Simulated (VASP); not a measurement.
# HgTe (P3_221) in VASP: relaxation of shape and atoms at fixed volume with PBE+D3(BJ)

Aim: the relaxation of shape and atoms at fixed volume of HgTe with PBE+D3(BJ).

Everything below comes from runs of VASP 6.6.1. Logs are shortened: lines on timing, memory, paths and dates and some standing lists are left out, and cuts for length are marked.

## Step 1: The cell of the first run

It takes space group P3_221 (No. 154, trigonal). Conventional cell: a = 4.460 Å, b = 4.460 Å, c = 10.115 Å, α = 90.00°, β = 90.00°, γ = 120.00°. Hg (site symmetry 2) has 6 Te at 2.72 to 3.54 Å within 3.6 Å. Te (site symmetry 2) has 6 Hg at 2.72 to 3.54 Å within 3.6 Å.

## Step 2: Relaxation of shape and atoms at fixed volume, PBE+D3(BJ) (29.04 Å³/atom)

The input, INCAR:

```
PREC     = Accurate       # precision mode
ENCUT    = 600            # plane-wave cutoff, eV
EDIFF    = 1E-6           # SCF threshold, eV
ISMEAR   = 0              # smearing method
SIGMA    = 0.05           # smearing width, eV
LREAL    = False          # projectors in reciprocal space
LASPH    = True           # aspherical terms in the spheres
NELM     = 100            # most SCF steps
ALGO     = Normal         # electronic algorithm
ISIF     = 4              # what is computed and relaxed
LWAVE    = False          # write WAVECAR
LCHARG   = False          # write CHGCAR
GGA      = PE             # functional
IVDW     = 12             # dispersion correction
IBRION   = 2              # ionic algorithm
NSW      = 60             # ionic steps
EDIFFG   = -0.01          # ionic threshold
```

The input, KPOINTS:

```
regular mesh
0
Gamma
  8 8 4
```

The input, POSCAR:

```
HgTe
1.0
    4.4599087029      0.0000000000      0.0000000000
   -2.2299543514      3.8623942353      0.0000000000
    0.0000000000      0.0000000000     10.1153171158
Hg Te
3 3
Direct
    0.6517441292      0.6517441292      0.0000000000
    0.3482558708      0.0000000000      0.6666666667
    0.0000000000      0.3482558708      0.3333333333
    0.5440524826      0.5440524826      0.5000000000
    0.4559475174      0.0000000000      0.1666666667
    0.0000000000      0.4559475174      0.8333333333
```

Potentials or basis: VASP PAW PBE potentials, release 64 (Hg, Te).

Run with:

```sh
cat potpaw_PBE.64/Hg/POTCAR potpaw_PBE.64/Te/POTCAR > POTCAR
mpirun -np 1 vasp_std > vasp.out
```

OUTCAR:

```text
PREC = Accurate
   ENCUT = 600
   EDIFF = 1E-6
   ISMEAR = 0
   LREAL = False
   LASPH = True
   NELM = 100
   ISIF = 4
   GGA = PE
   IVDW = 12
   IBRION = 2
   NSW = 60
   EDIFFG = -0.01
 IVDW          = 12

 ion  position               nearest neighbor table
   1  0.652  0.652  0.000-   6 2.72   5 2.72   6 3.08   5 3.08   5 3.54   6 3.54
   2  0.348  0.000  0.667-   6 2.72   4 2.72   6 3.08   4 3.08   6 3.54   4 3.54
   3  0.000  0.348  0.333-   5 2.72   4 2.72   5 3.08   4 3.08   5 3.54   4 3.54
   4  0.544  0.544  0.500-   3 2.72   2 2.72   3 3.08   2 3.08   2 3.54   3 3.54
   5  0.456  0.000  0.167-   3 2.72   1 2.72   3 3.08   1 3.08   3 3.54   1 3.54
   6  0.000  0.456  0.833-   2 2.72   1 2.72   2 3.08   1 3.08   2 3.54   1 3.54

  LATTYP: Found a hexagonal cell.
 ALAT       =     4.4599087029
 C/A-ratio  =     2.2680547495

  Lattice vectors:

 A1 = (   4.4599087029,   0.0000000000,   0.0000000000)
 A2 = (  -2.2299543514,   3.8623942353,   0.0000000000)
 A3 = (   0.0000000000,   0.0000000000,  10.1153171158)

Analysis of symmetry for initial positions (statically):
=====================================================================
 Subroutine PRICEL returns:
 Original cell was already a primitive cell.

 Routine SETGRP: Setting up the symmetry group for a
 hexagonal supercell.

 Subroutine GETGRP returns: Found  6 space group operations
 (whereof  2 operations were pure point group operations)
 out of a pool of 24 trial point group operations.

The static configuration has the point symmetry C_2 .
 The point group associated with its full space group is D_3 .

Analysis of symmetry for dynamics (positions and initial velocities):
=====================================================================
 Subroutine PRICEL returns:
 Original cell was already a primitive cell.

 Routine SETGRP: Setting up the symmetry group for a
 hexagonal supercell.

 Subroutine GETGRP returns: Found  6 space group operations
 (whereof  2 operations were pure point group operations)
 out of a pool of 24 trial point group operations.

The dynamic configuration has the point symmetry C_2 .
 The point group associated with its full space group is D_3 .

 Subroutine INISYM returns: Found  6 space group operations
 (whereof  2 operations are pure point group operations),
 and found     1 'primitive' translations

----------------------------------------------------------------------------------------

                                     Primitive cell

  volume of cell :     174.2457

  direct lattice vectors                    reciprocal lattice vectors
     4.459908703  0.000000000  0.000000000     0.224219836  0.129453383  0.000000000
    -2.229954351  3.862394235  0.000000000     0.000000000  0.258906766  0.000000000
     0.000000000  0.000000000 10.115317116     0.000000000  0.000000000  0.098859975

  length of vectors
     4.459908703  4.459908703 10.115317116     0.258906766  0.258906766  0.098859975

  position of ions in fractional coordinates (direct lattice)
     0.651744129  0.651744129  0.000000000
     0.348255871  0.000000000  0.666666667
     1.000000000  0.348255871  0.333333333
     0.544052483  0.544052483  0.500000000
     0.455947517  0.000000000  0.166666667
     1.000000000  0.455947517  0.833333333

  ion indices of the primitive-cell ions
   primitive index   ion index
                 1           1
                 2           2
                 3           3
                 4           4
                 5           5
                 6           6

----------------------------------------------------------------------------------------

 KPOINTS: regular mesh

Automatic generation of k-mesh.
 Grid dimensions read from file:
 generate k-points for:    8    8    4

 Generating k-lattice:

  Cartesian coordinates                     Fractional coordinates (reciprocal lattice)
     0.028027480  0.016181673  0.000000000     0.125000000 -0.000000000  0.000000000
     0.000000000  0.032363346  0.000000000     0.000000000  0.125000000  0.000000000
     0.000000000  0.000000000  0.024714994     0.000000000  0.000000000  0.250000000

  Length of vectors
     0.032363346  0.032363346  0.024714994

  Shift w.r.t. Gamma in fractional coordinates (k-lattice)
     0.000000000  0.000000000  0.000000000

 Subroutine IBZKPT returns following result:
 ===========================================

 Found     35 irreducible k-points:

 Following reciprocal coordinates:
            Coordinates               Weight
  0.000000  0.000000  0.000000      1.000000
  0.125000 -0.000000  0.000000      6.000000
  0.250000 -0.000000  0.000000      6.000000
  0.375000 -0.000000  0.000000      6.000000
  0.500000 -0.000000  0.000000      3.000000
  0.125000  0.125000  0.000000      6.000000
[... 16 lines left out ...]
 -0.125000  0.500000  0.250000     12.000000
  0.250000  0.250000  0.250000     12.000000
 [... further k-points ...]
   k-points           NKPTS =     35   k-points in BZ     NKDIM =     35   number of bands    NBANDS=     32
   number of dos      NEDOS =    301   number of ions     NIONS =      6
   total plane-waves  NPLWV = 108864
   dimension x,y,z NGX =    36 NGY =   36 NGZ =   84
   dimension x,y,z NGXF=    72 NGYF=   72 NGZF=  168
   ions per type =               3   3
   NGX,Y,Z   is equivalent  to a cutoff of  13.42, 13.42, 13.81 a.u.
   NGXF,Y,Z  is equivalent  to a cutoff of  26.84, 26.84, 27.61 a.u.
 SYSTEM =  unknown system
   PREC   = accura    normal or accurate (medium, high low for compatibility)
   ISTART =      0    job   : 0-new  1-cont  2-samecut
   ICHARG =      2    charge: 1-file 2-atom 10-const
   ISPIN  =      1    spin polarized calculation?
   LNONCOLLINEAR =      F non collinear calculations
   LSORBIT =      F    spin-orbit coupling
   LASPH  =      T    aspherical Exc in radial PAW
   ENCUT  =  600.0 eV  44.10 Ry    6.64 a.u.   8.91  8.91 20.20*2*pi/ulx,y,z
   NELM   =    100;   NELMIN=  2; NELMDL= -5     # of ELM steps
   EDIFF  = 0.1E-05   stopping-criterion for ELM
   LREAL  =      F    real-space projection
   EDIFFG = -.1E-01   stopping-criterion for IOM
   NSW    =     60    number of steps for IOM
   IBRION =      2    ionic relax: 0-MD 1-quasi-New 2-CG
   NFREE  =      1    steps in history (QN), initial steepest desc. (CG)
   ISIF   =      4    stress and relaxation
   ISYM   =      2    0-nonsym 1-usesym 2-fastsym
   POTIM  = 0.5000    time-step for ionic-motion
   TEBEG  =    0.0;   TEEND  =   0.0 temperature during run
   PSTRESS=    0.0 pullay stress
   NELECT =      54.0000    total number of electrons
   NUPDOWN=      -1.0000    fix difference up-down
   EMIN   =  10.00;   EMAX   =-10.00  energy-range for DOS
   EFERMI =   0.00;   METHOD = LEGACY
   ISMEAR =     0;   SIGMA  =   0.05  broadening in eV -4-tet -1-fermi 0-gaus
   EFERMI_NEDOS =   21; number of points for ismear=-14 and -15
   IALGO  =     38    algorithm
   IMIX   =      4    mixing-type and parameters
     AMIX     =   0.40;   BMIX     =  1.00
     AMIX_MAG =   1.60;   BMIX_MAG =  1.00
  volume/ion in A,a.u.               =      29.04       195.98
  Fermi-wavevector in a.u.,A,eV,Ry     =   1.107861  2.093554 16.699201  1.227357
  Thomas-Fermi vector in A             =   2.244381
   LORBIT       =      0    0 simple, 1 ext, 2 COOP (PROOUT), +10 PAW based schemes
   GGA     = PE    functional components
   LHFCALC =     F    Hartree Fock is set to
   AEXX    =    0.0000 exact exchange contribution
   IVDW    =    12    specifies the selected vdW correction
   LEPSILON=     F    determine dielectric tensor
   LRPA    =     F    only Hartree local field effects (RPA)
 conjugate gradient relaxation of ions
 non-spin polarized calculation
 Gauss-broadening in eV      SIGMA  =   0.05
  energy-cutoff  :      600.00
  volume of cell :      174.25
 maximum number of plane-waves:      5849
   NGX = 17   NGY = 17   NGZ = 41

--------------------------------------- Ionic step        1  -------------------------------------------

 number of electron      54.0000002 magnetization

 Free energy of the ion-electron system (eV)
  ---------------------------------------------------
  ext. energy  EPLUGINS =         0.00000000
  ---------------------------------------------------
  free energy    TOTEN  =       -10.30865543 eV

  energy without entropy =      -10.30865543  energy(sigma->0) =      -10.30865543

------------------------ aborting loop because EDIFF is reached ----------------------------------------

 Edisp (eV)   -2.58689

 E8    (eV) :    -1.1871

  FORCE on cell =-STRESS in cart. coord.  units (eV):
  Direction    XX          YY          ZZ          XY          YZ          ZX
  --------------------------------------------------------------------------------------
  -------------------------------------------------------------------------------------
  Total       2.50338     2.50338     2.71266     0.00000     0.00000    -0.00000
  in kB      23.01839    23.01839    24.94277     0.00000     0.00000    -0.00000
  external pressure =       23.66 kB  Pullay stress =        0.00 kB
[... 113 lines left out ...]
  energy  without entropy=      -12.9179384537  energy(sigma->0) =      -12.91793846

--------------------------------------- Ionic step        4  -------------------------------------------

 number of electron      54.0000000 magnetization

 Free energy of the ion-electron system (eV)
  ---------------------------------------------------
  ext. energy  EPLUGINS =         0.00000000
  ---------------------------------------------------
  free energy    TOTEN  =       -10.33122497 eV

  energy without entropy =      -10.33122492  energy(sigma->0) =      -10.33122494

 E-fermi :   4.4881     XC(G=0):  -9.6977

 val. band max:        4.3419607592   @ k =   0.0000   0.0000   0.5000
 cond. band min:       4.6429948679   @ k =   0.5000  -0.0000   0.0000
 fundamental gap:      0.3010341087
 Fermi energy:         4.4881421653

 k-point     1 :       0.0000    0.0000    0.0000
  band No.  band energies     occupation
      1      -7.9605      2.00000
      2      -7.0162      2.00000
      3      -7.0162      2.00000
      4      -3.0839      2.00000
      5      -3.0839      2.00000
      6      -2.9098      2.00000
[... 829 lines left out ...]
     31       8.1595      0.00000
     32       8.6237      0.00000

 [... further k-points ...]

------------------------ aborting loop because EDIFF is reached ----------------------------------------

 Edisp (eV)   -2.58726

 E8    (eV) :    -1.1872

  FORCE on cell =-STRESS in cart. coord.  units (eV):
  Direction    XX          YY          ZZ          XY          YZ          ZX
  --------------------------------------------------------------------------------------
  -------------------------------------------------------------------------------------
  Total       1.54905     1.54905     1.53549     0.00000     0.00000     0.00000
  in kB      14.24339    14.24339    14.11875     0.00000     0.00000     0.00000
  external pressure =       14.20 kB  Pullay stress =        0.00 kB
[... 21 lines left out ...]
  FREE ENERGIE OF THE ION-ELECTRON SYSTEM (eV)
  ---------------------------------------------------
  free  energy   TOTEN  =       -12.9184842458 eV

  energy  without entropy=      -12.9184842017  energy(sigma->0) =      -12.91848422

 reached required accuracy - stopping structural energy minimisation
```

Wall time 4.8 min (1 thread of AMD EPYC 9R45 (Zen 5), shared host); peak memory 0.44 GiB.

Results:

| Property | Result |
| --- | --- |
| Free energy | -12.9185 eV |
| Energy gained by relaxing | 3.8 meV/atom |
| Ionic steps | 4 |
| Pressure after relaxing | 1.4 GPa |
| Largest force after relaxing | 0.004 eV/Å |
| Band gap on the k mesh | 0.30 eV (least direct gap 0.63 eV) |
| Dispersion energy per atom | -0.431 eV |

Forces on the atoms (eV/Å):
```
Hg  -0.001 -0.003  0.000
Hg   0.003  0.000  0.000
Hg  -0.001  0.003  0.000
Te   0.002  0.004  0.000
Te  -0.004  0.000  0.000
Te   0.002 -0.004  0.000
```

Step by step:
```tsv
step	energy change (eV)	largest force (eV/Å)	pressure (GPa)	volume (Å³)
1	0.0000	0.2603	2.37	174.25
2	-0.0089	0.2006	2.16	174.25
3	-0.0224	0.0383	1.55	174.25
4	-0.0229	0.0042	1.42	174.25
```

Final structure:
```
CELL_PARAMETERS angstrom
4.44819 0.00000 0.00000
-2.22410 3.85225 0.00000
0.00000 0.00000 10.16867
ATOMIC_POSITIONS crystal
Hg 0.65102 0.65102 0.00000
Hg 0.34898 0.00000 0.66667
Hg 0.00000 0.34898 0.33333
Te 0.55728 0.55728 0.50000
Te 0.44272 0.00000 0.16667
Te 0.00000 0.44272 0.83333
```

Caveat: spin-orbit coupling is left out, which moves the levels of the heavy elements.
